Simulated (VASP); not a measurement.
Input of a VASP 6.6.1 run:

File POSCAR:

```
Ge
1.0
    4.0863017699     -0.0000028839      0.0000000000
   -2.0431483874      3.5388425822      0.0000000000
    0.0000000000      0.0000000000      3.2177251132
Ge
2
Direct
    0.6666666667      0.3333333333      0.1112581542
    0.3333333333      0.6666666667      0.8887418458
```

The input INCAR.step1:

```
SYSTEM = Ge
ALGO = Normal
EDIFF = 1E-5
ENCUT = 520
GGA = PE
ISIF = 2
ISMEAR = -1
LASPH = .TRUE.
LCHARG = .FALSE.
LREAL = .FALSE.
LWAVE = .TRUE.
NBANDS = 21
NELM = 60
PREC = Accurate
SIGMA = 0.05
```

The input INCAR.step2:

```
SYSTEM = Ge
ALGO = Normal
EDIFF = 1E-6
ENCUT = 520
GGA = PE
HFSCREEN = 0.2079
ISIF = 2
ISMEAR = -1
ISTART = 1
LASPH = .TRUE.
LCHARG = .FALSE.
LHFCALC = .TRUE.
LREAL = .FALSE.
LWAVE = .FALSE.
NBANDS = 21
NELM = 60
PREC = Accurate
PRECFOCK = Normal
SIGMA = 0.05
```

KPOINTS

```
k-points
0
G
  4 4 4
  0 0 0
```

Potentials or basis: VASP PAW PBE potentials, release 64 (Ge_d).

The run is started by

```console
$ cat potpaw_PBE.64/Ge_d/POTCAR > POTCAR
$ cp INCAR.step1 INCAR
$ mpirun -np 1 vasp_std > vasp.out
$ cp INCAR.step2 INCAR
$ mpirun -np 1 vasp_std > vasp.out
```

Q: What does it give for the pressure?

A: 0.0 GPa.

Q: Predict the largest force.

A: 0.007 eV/Å.

Forces in eV/Å, atoms in the order of the input:
```
Ge   0.000  0.000 -0.007
Ge   0.000  0.000  0.007
```

Caveat: the k points lie up to 0.49 Å⁻¹ apart, too coarse for converged energies and pressures of a metal; the PAW data sets were made with another functional, which shifts forces and pressure a little.

Run time: the HSE06 single point behind this (2 atoms in its input) took 10 min of wall time on one MPI rank of Intel Xeon 6975P-C (Granite Rapids). The host was shared with other jobs, which can slow a run.
